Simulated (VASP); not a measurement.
# MoS2 in VASP: single point with PBE+D3(BJ)

Aim: the single point of MoS2 with PBE+D3(BJ).

Everything below comes from runs of VASP 6.6.1. Logs are shortened: lines on timing, memory, paths and dates and some standing lists are left out, and cuts for length are marked.

## (1) The cell of the first run

The cell holds a slab with vacuum, 6 atoms: a = 3.154 Å, b = 3.154 Å, c = 23.770 Å, α = 90.00°, β = 90.00°, γ = 120.00°.

## (2) Single point, PBE+D3(BJ)

The input, INCAR:

```
  PREC = Accurate
  ENCUT = 400
  EDIFF = 1E-6
  ISMEAR = 0
  SIGMA = 0.05
  LREAL = False
  LASPH = True
  NELM = 120
  ALGO = Normal
  ISIF = 2
  LWAVE = False
  LCHARG = True
  LDIPOL = True
  IDIPOL = 3
  DIPOL = 0.5 0.5 0.401
  GGA = PE
  IVDW = 12
  LELF = True
  LVHAR = True
  LVACPOTAV = True
  NBANDS = 35
  GGA_COMPAT = False
  NELMDL = -8
```

The input, KPOINTS:

```
Automatic mesh
0
Gamma
  9 9 1
```

The input, POSCAR:

```
MoS2
1.0
    3.1540350539      0.0000000000      0.0000000000
   -1.5770175269      2.7314744811      0.0000000000
    0.0000000000      0.0000000000     23.7698275840
Mo S
2 4
Direct
    0.0000000000      0.0000000000      0.2552587676
    0.0000000000      0.5000000000      0.5465908679
    0.3333333333      0.6666666667      0.3212019004
    0.3333333333      0.6666666667      0.1893156349
    0.3333333333      1.1666666667      0.6125340006
    0.3333333333      1.1666666667      0.4806477351
```

Potentials or basis: VASP PAW PBE potentials, release 64 (Mo_sv, S).

Launch:

```bash
cat potpaw_PBE.64/Mo_sv/POTCAR potpaw_PBE.64/S/POTCAR > POTCAR
mpirun -np 1 vasp_std > vasp.out
```

OUTCAR:

```text
PREC = Accurate
   ENCUT = 400
   EDIFF = 1E-6
   ISMEAR = 0
   LREAL = False
   LASPH = True
   NELM = 120
   ISIF = 2
   GGA = PE
   IVDW = 12
   NELMDL = -8
 IVDW          = 12

 ion  position               nearest neighbor table
   1  0.000  0.000  0.255-   4 2.40   4 2.40   4 2.40   3 2.40   3 2.40   3 2.40
   2  0.000  0.500  0.547-   5 2.40   5 2.40   5 2.40   6 2.40   6 2.40   6 2.40
   3  0.333  0.667  0.321-   1 2.40   1 2.40   1 2.40
   4  0.333  0.667  0.189-   1 2.40   1 2.40   1 2.40
   5  0.333  0.167  0.613-   2 2.40   2 2.40   2 2.40
   6  0.333  0.167  0.481-   2 2.40   2 2.40   2 2.40

  LATTYP: Found a hexagonal cell.
 ALAT       =     3.1540350539
 C/A-ratio  =     7.5363232107

  Lattice vectors:

 A1 = (   3.1540350539,   0.0000000000,   0.0000000000)
 A2 = (  -1.5770175269,   2.7314744811,   0.0000000000)
 A3 = (   0.0000000000,   0.0000000000,  23.7698275840)

Analysis of symmetry for initial positions (statically):
=====================================================================
 Subroutine PRICEL returns:
 Original cell was already a primitive cell.

 Routine SETGRP: Setting up the symmetry group for a
 hexagonal supercell.

 Subroutine GETGRP returns: Found  4 space group operations
 (whereof  2 operations were pure point group operations)
 out of a pool of 24 trial point group operations.

The static configuration has the point symmetry C_1h.
 The point group associated with its full space group is C_2v.

Analysis of symmetry for dynamics (positions and initial velocities):
=====================================================================
 Subroutine PRICEL returns:
 Original cell was already a primitive cell.

 Routine SETGRP: Setting up the symmetry group for a
 hexagonal supercell.

 Subroutine GETGRP returns: Found  4 space group operations
 (whereof  2 operations were pure point group operations)
 out of a pool of 24 trial point group operations.

The dynamic configuration has the point symmetry C_1h.
 The point group associated with its full space group is C_2v.

 Subroutine INISYM returns: Found  4 space group operations
 (whereof  2 operations are pure point group operations),
 and found     1 'primitive' translations

----------------------------------------------------------------------------------------

                                     Primitive cell

  volume of cell :     204.7810

  direct lattice vectors                    reciprocal lattice vectors
     3.154035054  0.000000000  0.000000000     0.317054181  0.183051317  0.000000000
[... 104 lines left out ...]
   NELECT =      52.0000    total number of electrons
   NUPDOWN=      -1.0000    fix difference up-down
   EMIN   =  10.00;   EMAX   =-10.00  energy-range for DOS
   EFERMI =   0.00;   METHOD = LEGACY
   ISMEAR =     0;   SIGMA  =   0.05  broadening in eV -4-tet -1-fermi 0-gaus
   EFERMI_NEDOS =   21; number of points for ismear=-14 and -15
   IALGO  =     38    algorithm
   IMIX   =      4    mixing-type and parameters
     AMIX     =   0.40;   BMIX     =  1.00
     AMIX_MAG =   1.60;   BMIX_MAG =  1.00
  volume/ion in A,a.u.               =      34.13       230.32
  Fermi-wavevector in a.u.,A,eV,Ry     =   1.036683  1.959047 14.622344  1.074712
  Thomas-Fermi vector in A             =   2.171085
   LORBIT       =      0    0 simple, 1 ext, 2 COOP (PROOUT), +10 PAW based schemes
   GGA     = PE    functional components
   LHFCALC =     F    Hartree Fock is set to
   AEXX    =    0.0000 exact exchange contribution
   IVDW    =    12    specifies the selected vdW correction
   LEPSILON=     F    determine dielectric tensor
   LRPA    =     F    only Hartree local field effects (RPA)
 non-spin polarized calculation
 Gauss-broadening in eV      SIGMA  =   0.05
  energy-cutoff  :      400.00
  volume of cell :      204.78
 maximum number of plane-waves:      3743
 NGX is ok and might be reduce to    24
   NGX = 11   NGY = 11   NGZ = 77

 dipolmoment           0.000000      0.000000      0.000012 electrons x Angstroem

 number of electron      51.9999997 magnetization

 dipolmoment           0.000000      0.000000     -0.000003 electrons x Angstroem

 Free energy of the ion-electron system (eV)
  ---------------------------------------------------
  ext. energy  EPLUGINS =         0.00000000
  ---------------------------------------------------
  free energy    TOTEN  =       -43.68063793 eV

  energy without entropy =      -43.68063793  energy(sigma->0) =      -43.68063793

 E-fermi :   1.2347     XC(G=0):  -6.1621

 val. band max:        0.8754588508   @ k =   0.0000   0.0000   0.0000
 cond. band min:       2.5411402177   @ k =   0.3333   0.3333   0.0000
 fundamental gap:      1.6656813669
 Fermi energy:         1.2346971273

 k-point     1 :       0.0000    0.0000    0.0000
  band No.  band energies     occupation
      1     -60.0693      2.00000
      2     -60.0693      2.00000
      3     -34.2326      2.00000
      4     -34.2325      2.00000
      5     -33.9937      2.00000
      6     -33.9937      2.00000
[... 901 lines left out ...]
     34       5.5260      0.00000
     35       7.7847      0.00000

 [... further k-points ...]

------------------------ aborting loop because EDIFF is reached ----------------------------------------

 Edisp (eV)   -2.10242

 E8    (eV) :    -0.8797

  FORCE on cell =-STRESS in cart. coord.  units (eV):
  Direction    XX          YY          ZZ          XY          YZ          ZX
  --------------------------------------------------------------------------------------
  -------------------------------------------------------------------------------------
  Total      -0.42180    -0.40699    -0.89986    -0.01283     0.00000     0.00000
  in kB      -3.30009    -3.18420    -7.04034    -0.10036     0.00000     0.00000
  external pressure =       -4.51 kB  Pullay stress =        0.00 kB

 VOLUME and BASIS-vectors are now :
 -----------------------------------------------------------------------------
  energy-cutoff  :      400.00
  volume of cell :      204.78
      direct lattice vectors                 reciprocal lattice vectors
     3.154035054  0.000000000  0.000000000     0.317054181  0.183051317  0.000000000
    -1.577017527  2.731474481  0.000000000     0.000000000  0.366102633  0.000000000
     0.000000000  0.000000000 23.769827584     0.000000000  0.000000000  0.042070141

 POSITION                                       TOTAL-FORCE (eV/Angst)
 -----------------------------------------------------------------------------------
      0.00000      0.00000      6.06746        -0.000235     -0.000136      0.035845
     -0.78851      1.36574     12.99237        -0.000235     -0.000136     -0.035845
     -0.00000      1.82098      7.63491         0.000645      0.000372      0.059036
     -0.00000      1.82098      4.50000        -0.000410     -0.000237      0.015855
      0.78851      0.45525     14.55983        -0.000410     -0.000237     -0.015855
      0.78851      0.45525     11.42491         0.000645      0.000372     -0.059036
 -----------------------------------------------------------------------------------
    total drift:                               -0.000060     -0.000035     -0.000081

  FREE ENERGIE OF THE ION-ELECTRON SYSTEM (eV)
  ---------------------------------------------------
  free  energy   TOTEN  =       -45.7830577369 eV

  energy  without entropy=      -45.7830577369  energy(sigma->0) =      -45.78305774

 vacuum level on the upper side and lower side of the slab         6.653         6.653
```

stdout:

```text
POSCAR found type information on POSCAR MoS
 POSCAR found :  2 types and       6 ions
 scaLAPACK will be used
 LDA part: xc-table for (Slater+PW92), standard interpolation
 POSCAR, INCAR and KPOINTS ok, starting setup
 FFT: planning ... GRIDC
 FFT: planning ... GRID_SOFT
 FFT: planning ... GRID
 WAVECAR not read
 entering main loop
 -----------------------------------------------------------------------------
|                                                                             |
|           W    W    AA    RRRRR   N    N  II  N    N   GGGG   !!!           |
|           W    W   A  A   R    R  NN   N  II  NN   N  G    G  !!!           |
|           W    W  A    A  R    R  N N  N  II  N N  N  G       !!!           |
|           W WW W  AAAAAA  RRRRR   N  N N  II  N  N N  G  GGG   !            |
|           WW  WW  A    A  R   R   N   NN  II  N   NN  G    G                |
|           W    W  A    A  R    R  N    N  II  N    N   GGGG   !!!           |
|                                                                             |
|     Did not find any points to average over, which means that no vacuum     |
|     field-free region was found. Please increase the size of  your cell     |
|     in the dimension of the dipole correction to obtain accurate            |
|     workfunction values.                                                    |
|                                                                             |
 -----------------------------------------------------------------------------
```

Run time: 4.6 min. Hardware: 1 thread of AMD EPYC 9R45 (Zen 5), shared host; peak memory 0.29 GiB.

What came out:

| Property | Result |
| --- | --- |
| Free energy | -45.7831 eV |
| Largest force | 0.059 eV/Å |
| Band gap on the k mesh | 1.67 eV, indirect (least direct gap 1.78 eV) |
| Dispersion energy per atom | -0.350 eV |

Forces on the atoms (eV/Å):
```
Mo   0.000  0.000  0.036
Mo   0.000  0.000 -0.036
S    0.001  0.000  0.059
S    0.000  0.000  0.016
S    0.000  0.000 -0.016
S    0.001  0.000 -0.059
```

Levels at points of the mesh, in eV from the valence-band top:
```csv
k point,band 24,band 25,band 26,band 27,band 28,band 29
"(0.00, 0.00, 0.00)",-1.56,-0.33,0.00,2.71,2.72,2.73
```
